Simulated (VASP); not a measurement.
# MnO (Fm-3m) in VASP: vibrations by perturbation theory with PBE

Aim: the vibrations by perturbation theory of MnO with PBE.

All numbers are computed with VASP 6.6.1; they aren't measurements. Logs are shortened: lines on timing, memory, paths and dates and some standing lists are left out, and cuts for length are marked.

## Step 1: The cell of the first run

It takes space group Fm-3m (No. 225, cubic). Conventional cell: a = 4.445 Å, b = 4.445 Å, c = 4.445 Å, α = 90.00°, β = 90.00°, γ = 90.00°. Within 2.9 Å of Mn (site symmetry m-3m) lie 6 O at 2.22 Å. O (site symmetry m-3m) has 6 Mn at 2.22 Å within 2.9 Å.

## Step 2: Vibrations by perturbation theory, PBE, collinear spin, ferromagnetic start

Contents of INCAR:

```
SYSTEM = MnO
PREC     = Accurate       ! precision mode
ENCUT    = 600            ! plane-wave cutoff, eV
EDIFF    = 1E-8           ! SCF threshold, eV
ISMEAR   = -1             ! smearing method
SIGMA    = 0.05           ! smearing width, eV
LREAL    = .FALSE.        ! projectors in reciprocal space
LASPH    = .TRUE.         ! aspherical terms in the spheres
NELM     = 200            ! most SCF steps
ALGO     = Normal         ! electronic algorithm
ISIF     = 2              ! what is computed and relaxed
LWAVE    = .FALSE.        ! write WAVECAR
LCHARG   = .TRUE.         ! write CHGCAR
ISPIN    = 2              ! spin polarisation
MAGMOM   = 4.5 0          ! initial moments
LORBIT   = 11             ! projections on sites
LMAXMIX  = 4              ! l up to which the mixer works
GGA      = PE             ! functional
NBANDS   = 20             ! bands
IBRION   = 8              ! ionic algorithm
NSW      = 1              ! ionic steps
GGA_COMPAT= .FALSE.
```

Contents of KPOINTS:

```
regular mesh
0
G
  8 8 8
  0 0 0
```

Contents of POSCAR:

```
MnO
1.0
    0.0000000000      2.2225000000      2.2225000000
    2.2225000000      0.0000000000      2.2225000000
    2.2225000000      2.2225000000      0.0000000000
Mn O
1 1
Direct
    0.0000000000      0.0000000000      0.0000000000
    0.5000000000      0.5000000000      0.5000000000
```

Potentials or basis: VASP PAW PBE potentials, release 64 (Mn_pv, O).

On the command line:

```
$ cat potpaw_PBE.64/Mn_pv/POTCAR potpaw_PBE.64/O/POTCAR > POTCAR
$ mpirun -np 1 vasp_std > vasp.out
```

OUTCAR:

```text
SYSTEM = MnO
   PREC = Accurate
   ENCUT = 600
   EDIFF = 1E-8
   ISMEAR = -1
   LREAL = .FALSE.
   LASPH = .TRUE.
   NELM = 200
   ISIF = 2
   ISPIN = 2
   LORBIT = 11
   GGA = PE
   IBRION = 8
   NSW = 1

 ion  position               nearest neighbor table
   1  0.000  0.000  0.000-   2 2.22   2 2.22   2 2.22   2 2.22   2 2.22   2 2.22
   2  0.500  0.500  0.500-   1 2.22   1 2.22   1 2.22   1 2.22   1 2.22   1 2.22

  LATTYP: Found a face centered cubic cell.
 ALAT       =     4.4450000000

  Lattice vectors:

 A1 = (   0.0000000000,   2.2225000000,   2.2225000000)
 A2 = (   2.2225000000,   0.0000000000,   2.2225000000)
 A3 = (   2.2225000000,   2.2225000000,   0.0000000000)

Analysis of symmetry for initial positions (statically):
=====================================================================
 Subroutine PRICEL returns:
 Original cell was already a primitive cell.

 Routine SETGRP: Setting up the symmetry group for a
 face centered cubic supercell.

 Subroutine GETGRP returns: Found 48 space group operations
 (whereof 48 operations were pure point group operations)
 out of a pool of 48 trial point group operations.

The static configuration has the point symmetry O_h .

Analysis of symmetry for dynamics (positions and initial velocities):
=====================================================================
 Subroutine PRICEL returns:
 Original cell was already a primitive cell.

 Routine SETGRP: Setting up the symmetry group for a
 face centered cubic supercell.

 Subroutine GETGRP returns: Found 48 space group operations
 (whereof 48 operations were pure point group operations)
 out of a pool of 48 trial point group operations.

The dynamic configuration has the point symmetry O_h .

Analysis of structural, dynamic, and magnetic symmetry:
=====================================================================
 Subroutine PRICEL returns:
 Original cell was already a primitive cell.

 Routine SETGRP: Setting up the symmetry group for a
 face centered cubic supercell.

 Subroutine GETGRP returns: Found 48 space group operations
 (whereof 48 operations were pure point group operations)
 out of a pool of 48 trial point group operations.

The overall configuration has the point symmetry O_h .

 Subroutine INISYM returns: Found 48 space group operations
 (whereof 48 operations are pure point group operations),
 and found     1 'primitive' translations

----------------------------------------------------------------------------------------

                                     Primitive cell

  volume of cell :      21.9561

  direct lattice vectors                    reciprocal lattice vectors
     0.000000000  2.222500000  2.222500000    -0.224971879  0.224971879  0.224971879
     2.222500000  0.000000000  2.222500000     0.224971879 -0.224971879  0.224971879
     2.222500000  2.222500000  0.000000000     0.224971879  0.224971879 -0.224971879

  length of vectors
     3.143089642  3.143089642  3.143089642     0.389662724  0.389662724  0.389662724

  position of ions in fractional coordinates (direct lattice)
     0.000000000  0.000000000  0.000000000
     0.500000000  0.500000000  0.500000000

  ion indices of the primitive-cell ions
   primitive index   ion index
                 1           1
                 2           2

----------------------------------------------------------------------------------------

 KPOINTS: regular mesh

Automatic generation of k-mesh.
 Grid dimensions read from file:
 generate k-points for:    8    8    8

 Generating k-lattice:

  Cartesian coordinates                     Fractional coordinates (reciprocal lattice)
    -0.028121485  0.028121485  0.028121485     0.125000000  0.000000000  0.000000000
[... 109 lines left out ...]
 E-fermi :   7.5093     XC(G=0): -11.8640

 val. band max:        7.5023681328   @ k =  -0.3750   0.5000   0.1250
 cond. band min:       7.5175037952   @ k =   0.3750   0.2500   0.0000
 fundamental gap:      0.0151356624
 Fermi energy:         7.5092839301

 spin component 1

 k-point     1 :       0.0000    0.0000    0.0000
  band No.  band energies     occupation
      1     -42.8236      1.00000
      2     -42.8236      1.00000
      3     -42.8236      1.00000
      4     -12.7267      1.00000
      5       3.7985      1.00000
      6       3.7985      1.00000
[... 541 lines left out ...]
     19      31.1679      0.00000
     20      32.2469      0.00000

 [... further k-points ...]

 spin component 2

 k-point     1 :       0.0000    0.0000    0.0000
  band No.  band energies     occupation
      1     -38.1507      1.00000
      2     -38.1507      1.00000
      3     -38.1507      1.00000
      4     -12.2825      1.00000
      5       4.1870      1.00000
      6       4.1870      1.00000
[... 544 lines left out ...]
 [... further k-points ...]

------------------------ aborting loop because EDIFF is reached ----------------------------------------

  FORCE on cell =-STRESS in cart. coord.  units (eV):
  Direction    XX          YY          ZZ          XY          YZ          ZX
  --------------------------------------------------------------------------------------
  -------------------------------------------------------------------------------------
  Total        0.0241097      0.0241097      0.0241097      0.0000000      0.0000000      0.0000000
  in kB        1.7593281      1.7593281      1.7593281      0.0000000      0.0000000      0.0000000
  external PRESSURE =       1.7593281 kB  Pullay stress =       0.0000000 kB

 VOLUME and BASIS-vectors are now :
 -----------------------------------------------------------------------------
  energy-cutoff  :      600.00
  volume of cell :       21.96
      direct lattice vectors                 reciprocal lattice vectors
     0.000000000  2.222500000  2.222500000    -0.224971879  0.224971879  0.224971879
     2.222500000  0.000000000  2.222500000     0.224971879 -0.224971879  0.224971879
     2.222500000  2.222500000  0.000000000     0.224971879  0.224971879 -0.224971879

 POSITION                                       TOTAL-FORCE (eV/Angst)
 -----------------------------------------------------------------------------------
      0.00000      0.00000      0.00000        -0.000000     -0.000000     -0.000000
      2.22250      2.22250      2.22250         0.000000      0.000000      0.000000
 -----------------------------------------------------------------------------------
    total drift:                                0.000000      0.000000      0.000000

  FREE ENERGIE OF THE ION-ELECTRON SYSTEM (eV)
  ---------------------------------------------------
  free  energy   TOTEN  =       -16.4085535474 eV

  energy  without entropy=      -16.4010110968  energy(sigma->0) =      -16.40478232

[... ionic steps 2 to 3 ...]

--------------------------------------- Ionic step        4  -------------------------------------------

------------------------ aborting loop because EDIFF is reached ----------------------------------------

[... ionic steps 5 to 6 ...]

--------------------------------------- Ionic step        7  -------------------------------------------

 Free energy of the ion-electron system (eV)
  ---------------------------------------------------
  ---------------------------------------------------
  free energy    TOTEN  =        -0.35975683 eV

  energy without entropy =       -0.35975682

------------------------ aborting loop because EDIFF is reached ----------------------------------------

 INTERNAL STRAIN TENSOR  FOR ION    2  DIRECTION 1   (eV/Angst):
 -----------------------------------------------------------------------------
    -0.00083 -0.00000  0.00000
    -0.00000  0.00547 -0.00000
     0.00000 -0.00000  0.00547

 INTERNAL STRAIN TENSOR FOR ION    2 for displacements in x,y,z  (eV/Angst):
          X           Y           Z          XY          YZ          ZX
  --------------------------------------------------------------------------------
  x     0.00000     0.00000     0.00000     0.00000     0.00000     0.00000
  y     0.00000     0.00000     0.00000     0.00000     0.00000     0.00000
  z     0.00000     0.00000     0.00000     0.00000     0.00000     0.00000

 SECOND DERIVATIVES (NOT SYMMETRIZED)
 ------------------------------------
               1X          1Y          1Z          2X          2Y          2Z
  1X    -3.642609    0.000000    0.000000    3.642609    0.000000    0.000000
  1Y     0.000000   -3.642609    0.000000    0.000000    3.642609    0.000000
  1Z     0.000000    0.000000   -3.642609    0.000000    0.000000    3.642609
  2X     3.637258    0.000000    0.000000   -3.637258    0.000000    0.000000
  2Y     0.000000    3.637258    0.000000    0.000000   -3.637258    0.000000
  2Z     0.000000    0.000000    3.637258    0.000000    0.000000   -3.637258

 Eigenvectors and eigenvalues of the dynamical matrix
 ----------------------------------------------------

   1 f  =    8.471356 THz    53.227098 2PiTHz  282.574011 cm-1    35.034696 meV
             X         Y         Z           dx          dy          dz
      0.000000  0.000000  0.000000    -0.475190    0.000000   -0.000000
      2.222500  2.222500  2.222500     0.879883   -0.000000   -0.000000
[... 21 lines left out ...]
   6 f/i=    0.002603 THz     0.016358 2PiTHz    0.086840 cm-1     0.010767 meV
             X         Y         Z           dx          dy          dz
      0.000000  0.000000  0.000000    -0.005726   -0.229294   -0.849462
      2.222500  2.222500  2.222500    -0.003092   -0.123833   -0.458761

--------------------------------------------------------------------------------------------------------

 ELASTIC MODULI CONTR FROM IONIC RELAXATION (kBar)
 Direction    XX          YY          ZZ          XY          YZ          ZX
 --------------------------------------------------------------------------------
 XX           0.0000      0.0000      0.0000      0.0000      0.0000      0.0000
 YY           0.0000      0.0000      0.0000      0.0000      0.0000      0.0000
 ZZ           0.0000      0.0000      0.0000      0.0000      0.0000      0.0000
 XY           0.0000      0.0000      0.0000      0.0000      0.0000      0.0000
 YZ           0.0000      0.0000      0.0000      0.0000      0.0000      0.0000
 ZX           0.0000      0.0000      0.0000      0.0000      0.0000      0.0000
 --------------------------------------------------------------------------------

 total charge

# of ion       s       p       d       tot
------------------------------------------
    1        0.203   6.176   4.976  11.355
    2        1.558   3.417   0.000   4.975
--------------------------------------------------
tot          1.760   9.594   4.976  16.330

 magnetization (x)

# of ion       s       p       d       tot
------------------------------------------
    1        0.034   0.026   4.279   4.339
    2        0.030   0.173   0.000   0.203
--------------------------------------------------
tot          0.064   0.199   4.279   4.542
```

Wall time 5 min (1 thread of Intel Xeon 8481C, shared host); peak memory 0.29 GiB.

What came out:

```
Net moment                                              : 4.78 μB per cell
Site moments                                            : Mn +4.34; O +0.20 μB
Valence electrons inside the program's atomic spheres   : Mn 11.36; O 4.97
Highest phonon frequency at Γ, LO-TO splitting left out : 283 cm⁻¹
```

Phonon frequencies in cm⁻¹ (negative: imaginary):
```
              q point        frequencies
(0.000, 0.000, 0.000)  0 0 0 283 283 283
```

Caveat: a cell with one magnetic atom can't hold antiferromagnetic order, which such compounds often take.
